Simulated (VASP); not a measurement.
Here is a VASP 6.6.1 calculation.

The input INCAR:

```
  PREC = Accurate
  ENCUT = 520
  EDIFF = 1E-6
  ISMEAR = 0
  SIGMA = 0.2
  LREAL = F
  LASPH = T
  NELM = 60
  ALGO = Normal
  ISIF = 2
  LWAVE = F
  LCHARG = T
  GGA = PE
  LELF = T
  LVHAR = T
  NBANDS = 40
```

KPOINTS

```
regular mesh
0
Gamma
  6 6 4
```

POSCAR

```
TaSnO
1.0
    4.0615271233      0.0000000000      0.0000000000
    0.0000000000      4.0615271233      0.0000000000
    0.0000000000      0.0000000000      7.7157969667
Ta Sn O
2 2 2
Direct
    0.0000000000      0.0000000000      0.0000000000
    0.0000000000      0.0000000000      0.5000000000
    0.5000000000      0.5000000000      0.0000000000
    0.5000000000      0.5000000000      0.5000000000
    0.0000000000      0.0000000000      0.2500000000
    0.0000000000      0.0000000000      0.7500000000
```

Potentials or basis: VASP PAW PBE potentials, release 64 (Ta_pv, Sn_d, O).

Command:

```console
$ cat potpaw_PBE.64/Ta_pv/POTCAR potpaw_PBE.64/Sn_d/POTCAR potpaw_PBE.64/O/POTCAR > POTCAR
$ mpirun -np 1 vasp_std > vasp.out
```

**Question.** Estimate the band gap on the k mesh.

**Answer.** Zero (bands 31 and 32 overlap by 1.12 eV).

**Question.** Predict the pressure.

**Answer.** 0.1 GPa.

Stress tensor (GPa, compression positive):
```
-0.43  0.00  0.00
 0.00 -0.43  0.00
 0.00  0.00  1.16
```

Caveat: spin-orbit coupling is left out, which moves the levels of the heavy elements.

Cost: the PBE single point behind this (6 atoms in its input) took 3 min on one MPI rank of Intel Xeon Platinum 8375C (Ice Lake). The host was shared, so the time is rough.
